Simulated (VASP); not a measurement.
A run of VASP 6.6.1 is set up as follows.

Contents of POSCAR:

```
B16P15
1.0
   -4.5480984036      4.5480984036     -4.5480984036
    4.5480984036      4.5480984036      4.5480984036
    4.5480984036     -4.5480984036     -4.5480984036
B P
16 15
Direct
   -0.0036095938     -0.0036119634     -0.0050546104
    0.0016526901      0.2470856222      0.7494478788
    0.0016004677      0.4989516016      0.4975259233
   -0.0037311816      0.7442987770      0.2467551375
    0.2470025940      0.0016628354      0.7494009175
    0.1935250101      0.1935651776      0.4439671583
    0.2470350095      0.4990393186      0.2521349887
    0.2535749130      0.7508584141      0.0013427381
    0.4989265290      0.0016483731      0.4974270858
    0.4989975643      0.2470445837      0.2519943558
    0.4989623669      0.4989631954      0.0547635611
    0.4989645031      0.8044776595      0.7494872145
    0.7443511027     -0.0037424467      0.2467685344
    0.7509089682      0.2535140676      0.0013781703
    0.8044122596      0.4989868357      0.7494473034
    0.7509245100      0.7509925492      0.5041019782
   -0.0010290989     -0.0009762330      0.7495040689
   -0.0045828298      0.2495626521      0.5000095795
   -0.0010775169      0.4989346155      0.2494426012
    0.0025586046      0.7531274599      0.0036243059
    0.2494625842     -0.0046141799      0.4999371696
    0.2496442305      0.2496906290      0.2459826316
    0.2448714439      0.4989974875     -0.0010840060
    0.2448401471      0.7484449442      0.7494700582
    0.4989747299     -0.0009641453      0.2494436282
    0.4989564947      0.2448815342     -0.0012549605
    0.4989526329      0.7484810209      0.4953574999
    0.7530656336      0.0024253400      0.0035743607
    0.7483641629      0.2448462006      0.7494323800
    0.7483565034      0.4990169422      0.4953268866
    0.7530764844      0.7530779909      0.2530416201
```

INCAR.step1

```
SYSTEM = B16P15
PREC = Accurate
ENCUT = 460
ISMEAR = -1
SIGMA = 0.01
LREAL = Auto
LASPH = .True.
NELM = 120
NELECT = 120.0
NBANDS = 82
GGA = PE
ALGO = Normal
EDIFF = 1E-5
LWAVE = .True.
LCHARG = .False.
GGA_COMPAT = .False.
```

File INCAR.step2:

```
SYSTEM = B16P15
PREC = Accurate
ENCUT = 460
EDIFF = 1E-6
ISMEAR = -1
SIGMA = 0.01
LREAL = Auto
LASPH = .True.
NELM = 120
ALGO = Normal
ISIF = 2
LWAVE = .False.
LCHARG = .False.
METAGGA = R2SCAN
LMIXTAU = .True.
NELECT = 120.0
NBANDS = 82
ISTART = 1
GGA_COMPAT = .False.
```

Contents of KPOINTS:

```
Automatic mesh
0
Gamma
  1 1 1
  0.25 0.25 0.25
```

Potentials or basis: VASP PAW PBE potentials, release 64 (B, P).

Run with:

```bash
$ cat potpaw_PBE.64/B/POTCAR potpaw_PBE.64/P/POTCAR > POTCAR
$ cp INCAR.step1 INCAR
$ mpirun -np 1 vasp_std > vasp.out
$ cp INCAR.step2 INCAR
$ mpirun -np 1 vasp_std > vasp.out
```

Task: Estimate the largest force.

Result: 0.060 eV/Å.

Forces in eV/Å, atoms in the order of the input:
```
B   -0.008  0.005  0.009
B   -0.007 -0.015 -0.009
B   -0.004  0.012  0.012
B   -0.002 -0.008 -0.007
B    0.007 -0.012  0.007
B    0.024  0.020 -0.025
B    0.008 -0.009  0.007
B    0.022  0.010 -0.008
B   -0.001  0.005  0.004
B    0.003 -0.009 -0.006
B   -0.014  0.020  0.018
B   -0.025 -0.024 -0.020
B    0.016 -0.008  0.007
B    0.006  0.007 -0.004
B    0.024 -0.022  0.021
B    0.007  0.003 -0.007
P   -0.001  0.003 -0.001
P   -0.052  0.009 -0.011
P   -0.001 -0.001 -0.002
P   -0.058 -0.009  0.012
P    0.009  0.013  0.048
P    0.001 -0.049 -0.007
P   -0.013  0.010 -0.046
P   -0.013  0.051 -0.004
P   -0.012 -0.003  0.002
P    0.048  0.005  0.001
P    0.045 -0.006 -0.008
P   -0.006 -0.002  0.051
P    0.005  0.055  0.009
P    0.002 -0.008 -0.054
P   -0.011 -0.044  0.009
```

Caveat: the k points lie up to 0.98 Å⁻¹ apart, too coarse for converged energies, forces and pressures; the cell carries a net charge on a neutralising background, which shifts energy and pressure; the PAW data sets were made with another functional, which shifts forces and pressure a little.

Cost: the r2SCAN single point behind this (31 atoms in its input) took 4.7 min (wall time) on one MPI rank of Intel Xeon 8481C. The host was shared, so the time is rough.
